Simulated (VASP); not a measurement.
# BN (Cc) in VASP: single point with r2SCAN

Aim: the single point of BN with r2SCAN.

Everything below comes from runs of VASP 6.6.1. Logs are shortened: lines on timing, memory, paths and dates and some standing lists are left out, and cuts for length are marked.

### Step 1. The cell of the first run

Symmetry: Cc, No. 9, monoclinic system. Conventional cell: a = 2.545 Å, b = 4.406 Å, c = 4.209 Å, α = 90.00°, β = 93.01°, γ = 90.00°. Within 2.0 Å of B (site symmetry 1) lie 4 N at 1.54 to 1.58 Å. Within 2.0 Å of N (site symmetry 1) lie 4 B at 1.54 to 1.58 Å.

### Step 2. Single point, r2SCAN (strain +0.0525 x Voigt [0, 0, 0, 0, 1, 0])

Contents of POSCAR:

```
BN
1.0
    2.5439665232      0.0000000000      0.0667791212
   -1.2719832616      2.2031396355     -0.0333895606
    0.1104533045      0.0000000000      4.2077449317
B N
2 2
Direct
    0.6666666667      0.3333333333      0.9997995909
    0.3333333333      0.6666666667      0.4997995909
    0.6666666667      0.3333333333      0.6252004091
    0.3333333333      0.6666666667      0.1252004091
```

Contents of INCAR.step1:

```
SYSTEM = BN
PREC = Accurate
ENCUT = 1460
ISMEAR = 0
SIGMA = 0.05
LREAL = .False.
LASPH = .True.
NELM = 120
NBANDS = 16
GGA = PE
ALGO = Normal
EDIFF = 1E-5
LWAVE = .True.
LCHARG = .False.
GGA_COMPAT = .False.
```

Contents of INCAR.step2:

```
SYSTEM = BN
PREC = Accurate
ENCUT = 1460
EDIFF = 1E-6
ISMEAR = 0
SIGMA = 0.05
LREAL = .False.
LASPH = .True.
NELM = 120
ALGO = Normal
ISIF = 2
LWAVE = .False.
LCHARG = .False.
METAGGA = R2SCAN
LMIXTAU = .True.
NBANDS = 16
ISTART = 1
GGA_COMPAT = .False.
```

Contents of KPOINTS:

```
regular mesh
0
Gamma
  12 12 6
  0 0 0
```

Potentials or basis: VASP PAW PBE potentials, release 64 (B_h, N_h).

Launch:

```console
$ cat potpaw_PBE.64/B_h/POTCAR potpaw_PBE.64/N_h/POTCAR > POTCAR
$ cp INCAR.step1 INCAR
$ mpirun -np 1 vasp_std > vasp.out
$ cp INCAR.step2 INCAR
$ mpirun -np 1 vasp_std > vasp.out
```

OUTCAR:

```text
SYSTEM = BN
   PREC = Accurate
   ENCUT = 1460
   EDIFF = 1E-6
   ISMEAR = 0
   LREAL = .False.
   LASPH = .True.
   NELM = 120
   ISIF = 2
   METAGGA = R2SCAN
   ISTART = 1

 ion  position               nearest neighbor table
   1  0.667  0.333  1.000-
   2  0.333  0.667  0.500-
   3  0.667  0.333  0.625-
   4  0.333  0.667  0.125-

  LATTYP: Found a base centered monoclinic cell.
 ALAT       =     2.5448428482
 B/A-ratio  =     1.7314543702
 C/A-ratio  =     1.6540095529
 COS(beta)  =    -0.0524638491

  Lattice vectors:

 A1 = (  -1.2719832616,   2.2031396355,  -0.0333895606)
 A2 = (  -1.2719832616,  -2.2031396355,  -0.0333895606)
 A3 = (   0.1104533045,   0.0000000000,   4.2077449317)

Analysis of symmetry for initial positions (statically):
=====================================================================
 Subroutine PRICEL returns:
 Original cell was already a primitive cell.

 Routine SETGRP: Setting up the symmetry group for a
 base centered monoclinic supercell.

 Subroutine GETGRP returns: Found  2 space group operations
 (whereof  1 operations were pure point group operations)
 out of a pool of  4 trial point group operations.

The static configuration has the point symmetry C_1 .
 The point group associated with its full space group is C_1h.

Analysis of symmetry for dynamics (positions and initial velocities):
=====================================================================
 Subroutine PRICEL returns:
 Original cell was already a primitive cell.

 Routine SETGRP: Setting up the symmetry group for a
 base centered monoclinic supercell.

 Subroutine GETGRP returns: Found  2 space group operations
 (whereof  1 operations were pure point group operations)
 out of a pool of  4 trial point group operations.

The dynamic configuration has the point symmetry C_1 .
 The point group associated with its full space group is C_1h.

 Subroutine INISYM returns: Found  2 space group operations
 (whereof  1 operations are pure point group operations),
 and found     1 'primitive' translations

----------------------------------------------------------------------------------------

                                     Primitive cell

  volume of cell :      23.5670

  direct lattice vectors                    reciprocal lattice vectors
     2.543966523  0.000000000  0.066779121     0.393357982  0.226948847 -0.010325647
    -1.271983262  2.203139635 -0.033389561     0.000000000  0.453897694  0.000000000
     0.110453305  0.000000000  4.207744932    -0.006242798  0.000000000  0.237820865

  length of vectors
     2.544842848  2.544185633  4.209194382     0.454249821  0.453897694  0.237902787

  position of ions in fractional coordinates (direct lattice)
     0.666666667  0.333333333  0.999799591
     0.333333333  0.666666667  0.499799591
     0.666666667  0.333333333  0.625200409
     0.333333333  0.666666667  0.125200409

  ion indices of the primitive-cell ions
   primitive index   ion index
                 1           1
                 2           2
                 3           3
                 4           4

----------------------------------------------------------------------------------------

 KPOINTS: regular mesh

Automatic generation of k-mesh.
 Grid dimensions read from file:
 generate k-points for:   12   12    6

 Generating k-lattice:

  Cartesian coordinates                     Fractional coordinates (reciprocal lattice)
     0.032779832  0.018912404 -0.000860471     0.083333333 -0.000000000 -0.000000000
     0.000000000  0.037824808  0.000000000     0.000000000  0.083333333  0.000000000
    -0.001040466  0.000000000  0.039636811     0.000000000  0.000000000  0.166666667

  Length of vectors
     0.037854152  0.037824808  0.039650465

  Shift w.r.t. Gamma in fractional coordinates (k-lattice)
     0.000000000  0.000000000  0.000000000

 Subroutine IBZKPT returns following result:
 ===========================================

 Found    242 irreducible k-points:

 Following reciprocal coordinates:
            Coordinates               Weight
  0.000000  0.000000  0.000000      1.000000
  0.083333 -0.000000  0.000000      4.000000
  0.166667 -0.000000 -0.000000      4.000000
  0.250000 -0.000000 -0.000000      4.000000
  0.333333 -0.000000  0.000000      4.000000
  0.416667 -0.000000  0.000000      4.000000
[... 16 lines left out ...]
  0.333333  0.166667  0.000000      4.000000
  0.416667  0.166667  0.000000      4.000000
 [... further k-points ...]
   k-points           NKPTS =    242   k-points in BZ     NKDIM =    242   number of bands    NBANDS=     16
   number of dos      NEDOS =    301   number of ions     NIONS =      4
   total plane-waves  NPLWV =  55296
   dimension x,y,z NGX =    32 NGY =   32 NGZ =   54
   dimension x,y,z NGXF=    64 NGYF=   64 NGZF=  108
   ions per type =               2   2
   NGX,Y,Z   is equivalent  to a cutoff of  20.90, 20.91, 21.33 a.u.
   NGXF,Y,Z  is equivalent  to a cutoff of  41.81, 41.82, 42.66 a.u.
 SYSTEM =  BN
   PREC   = accura    normal or accurate (medium, high low for compatibility)
   ISTART =      1    job   : 0-new  1-cont  2-samecut
   ICHARG =      0    charge: 1-file 2-atom 10-const
   ISPIN  =      1    spin polarized calculation?
   LNONCOLLINEAR =      F non collinear calculations
   LSORBIT =      F    spin-orbit coupling
   LASPH  =      T    aspherical Exc in radial PAW
   ENCUT  = 1460.0 eV 107.31 Ry   10.36 a.u.   7.93  7.93 13.11*2*pi/ulx,y,z
   NELM   =    120;   NELMIN=  2; NELMDL=  0     # of ELM steps
   EDIFF  = 0.1E-05   stopping-criterion for ELM
   LREAL  =      F    real-space projection
   EDIFFG = 0.1E-04   stopping-criterion for IOM
   NSW    =      0    number of steps for IOM
   IBRION =     -1    ionic relax: 0-MD 1-quasi-New 2-CG
   NFREE  =      0    steps in history (QN), initial steepest desc. (CG)
   ISIF   =      2    stress and relaxation
   ISYM   =      2    0-nonsym 1-usesym 2-fastsym
   POTIM  = 0.5000    time-step for ionic-motion
   TEBEG  =    0.0;   TEEND  =   0.0 temperature during run
   PSTRESS=    0.0 pullay stress
   NELECT =      16.0000    total number of electrons
   NUPDOWN=      -1.0000    fix difference up-down
   EMIN   =  10.00;   EMAX   =-10.00  energy-range for DOS
   EFERMI =   0.00;   METHOD = LEGACY
   ISMEAR =     0;   SIGMA  =   0.05  broadening in eV -4-tet -1-fermi 0-gaus
   EFERMI_NEDOS =   21; number of points for ismear=-14 and -15
   IALGO  =     38    algorithm
   IMIX   =      4    mixing-type and parameters
     AMIX     =   0.40;   BMIX     =  1.00
     AMIX_MAG =   1.60;   BMIX_MAG =  1.00
  volume/ion in A,a.u.               =       5.89        39.76
  Fermi-wavevector in a.u.,A,eV,Ry     =   1.438844  2.719021 28.167756  2.070272
  Thomas-Fermi vector in A             =   2.557766
   LORBIT       =      0    0 simple, 1 ext, 2 COOP (PROOUT), +10 PAW based schemes
   METAGGA = R2SCAN    functional components
   LHFCALC =     F    Hartree Fock is set to
   AEXX    =    0.0000 exact exchange contribution
   IVDW    =     0    specifies the selected vdW correction
   LEPSILON=     F    determine dielectric tensor
   LRPA    =     F    only Hartree local field effects (RPA)
 non-spin polarized calculation
 Gauss-broadening in eV      SIGMA  =   0.05
  energy-cutoff  :     1460.00
  volume of cell :       23.57
 maximum number of plane-waves:      3008
   NGX = 15   NGY = 15   NGZ = 27

 number of electron      16.0000000 magnetization

 Free energy of the ion-electron system (eV)
  ---------------------------------------------------
  ext. energy  EPLUGINS =         0.00000000
  ---------------------------------------------------
  free energy    TOTEN  =       -38.25842745 eV

  energy without entropy =      -38.25842745  energy(sigma->0) =      -38.25842745

 E-fermi :   9.4701     XC(G=0): -13.7604

 val. band max:        9.2462044805   @ k =   0.0000   0.0000   0.0000
 cond. band min:      14.8890561982   @ k =   0.3333   0.3333   0.0000
 fundamental gap:      5.6428517177
 Fermi energy:         9.4701288778

 k-point     1 :       0.0000    0.0000    0.0000
  band No.  band energies     occupation
      1     -12.3712      2.00000
      2      -8.1158      2.00000
      3      -2.1984      2.00000
      4       6.8925      2.00000
      5       6.9022      2.00000
      6       8.7545      2.00000
[... 8 lines left out ...]
     15      21.9249      0.00000
     16      26.6188      0.00000

 k-point     2 :       0.0833   -0.0000    0.0000
  band No.  band energies     occupation
      1     -12.2144      2.00000
      2      -7.9975      2.00000
      3      -2.0410      2.00000
      4       6.1818      2.00000
      5       6.6037      2.00000
      6       8.3679      2.00000
[... 8 lines left out ...]
     15      22.3703      0.00000
     16      26.3538      0.00000

 k-point     3 :       0.1667   -0.0000   -0.0000
  band No.  band energies     occupation
      1     -11.7490      2.00000
      2      -7.6598      2.00000
      3      -1.5755      2.00000
      4       4.4518      2.00000
      5       5.9145      2.00000
      6       6.9583      2.00000
[... 8 lines left out ...]
     15      23.5685      0.00000
     16      25.6017      0.00000

 k-point     4 :       0.2500   -0.0000   -0.0000
  band No.  band energies     occupation
      1     -10.9945      2.00000
      2      -7.1681      2.00000
      3      -0.8261      2.00000
      4       2.4024      2.00000
      5       5.0383      2.00000
      6       5.2217      2.00000
[... 8 lines left out ...]
     15      25.0949      0.00000
     16      25.7326      0.00000
[... 324 lines left out ...]
 k-point    22 :       0.2500    0.1667   -0.0000
  band No.  band energies     occupation
      1      -9.5875      2.00000
      2      -6.4996      2.00000
      3       0.5371      2.00000
      4       0.8931      2.00000
      5       2.1066      2.00000
      6       4.0001      2.00000
[... 8 lines left out ...]
     15      25.5236      0.00000
     16      26.6237      0.00000

 k-point    23 :       0.3333    0.1667    0.0000
  band No.  band energies     occupation
      1      -8.5121      2.00000
      2      -6.4386      2.00000
      3      -0.1787      2.00000
      4       1.2724      2.00000
      5       1.8978      2.00000
      6       2.8451      2.00000
[... 8 lines left out ...]
     15      26.2046      0.00000
     16      26.9071      0.00000

 k-point    24 :       0.4167    0.1667    0.0000
  band No.  band energies     occupation
      1      -7.8273      2.00000
      2      -6.6968      2.00000
      3      -0.5191      2.00000
      4       1.2053      2.00000
      5       2.3502      2.00000
      6       2.4772      2.00000
[... 8 lines left out ...]
     15      26.2666      0.00000
     16      27.5565      0.00000

 [... further k-points ...]

------------------------ aborting loop because EDIFF is reached ----------------------------------------

  FORCE on cell =-STRESS in cart. coord.  units (eV):
  Direction    XX          YY          ZZ          XY          YZ          ZX
  --------------------------------------------------------------------------------------
  -------------------------------------------------------------------------------------
  Total       -0.0113232     -0.0061423      0.0623010      0.0000000      0.0000000     -2.7224195
  in kB       -0.7697939     -0.4175758      4.2354781      0.0000000      0.0000000   -185.0811422
  external PRESSURE =       1.0160361 kB  Pullay stress =       0.0000000 kB

 VOLUME and BASIS-vectors are now :
 -----------------------------------------------------------------------------
  energy-cutoff  :     1460.00
  volume of cell :       23.57
      direct lattice vectors                 reciprocal lattice vectors
     2.543966523  0.000000000  0.066779121     0.393357982  0.226948847 -0.010325647
    -1.271983262  2.203139635 -0.033389561     0.000000000  0.453897694  0.000000000
     0.110453305  0.000000000  4.207744932    -0.006242798  0.000000000  0.237820865

 POSITION                                       TOTAL-FORCE (eV/Angst)
 -----------------------------------------------------------------------------------
      1.38241      0.73438      4.24029         0.108230     -0.036259     -0.019368
      0.05520      1.46876      2.10303         0.108230      0.036259     -0.019368
      1.34104      0.73438      2.66407        -0.108230     -0.065669      0.019368
      0.01383      1.46876      0.52681        -0.108230      0.065669      0.019368
 -----------------------------------------------------------------------------------
    total drift:                                0.000329     -0.000000     -0.006236

  FREE ENERGIE OF THE ION-ELECTRON SYSTEM (eV)
  ---------------------------------------------------
  free  energy   TOTEN  =       -38.2584274491 eV

  energy  without entropy=      -38.2584274491  energy(sigma->0) =      -38.25842745
```

It took 7.2 min on 1 thread of Intel Xeon 6975P-C (Granite Rapids), shared host; peak memory 0.49 GiB.

Results:

```yaml
Free_energy: -38.2584 eV
Pressure: 0.1 GPa
Largest_force: 0.128 eV/Å
Band_gap_on_the_k_mesh: 5.64 eV (least direct gap 8.82 eV)
```

Forces in eV/Å, atoms in the order of the input:
```
B    0.108 -0.036 -0.019
B    0.108  0.036 -0.019
N   -0.108 -0.066  0.019
N   -0.108  0.066  0.019
```

Stress tensor (GPa, compression positive):
```
 -0.08   0.00 -18.51
  0.00  -0.04   0.00
-18.51   0.00   0.42
```

Caveat: the cell differs from its parent crystal (strain +0.0525 x Voigt [0, 0, 0, 0, 1, 0]); the PAW data sets were made with another functional, which shifts forces and pressure a little.
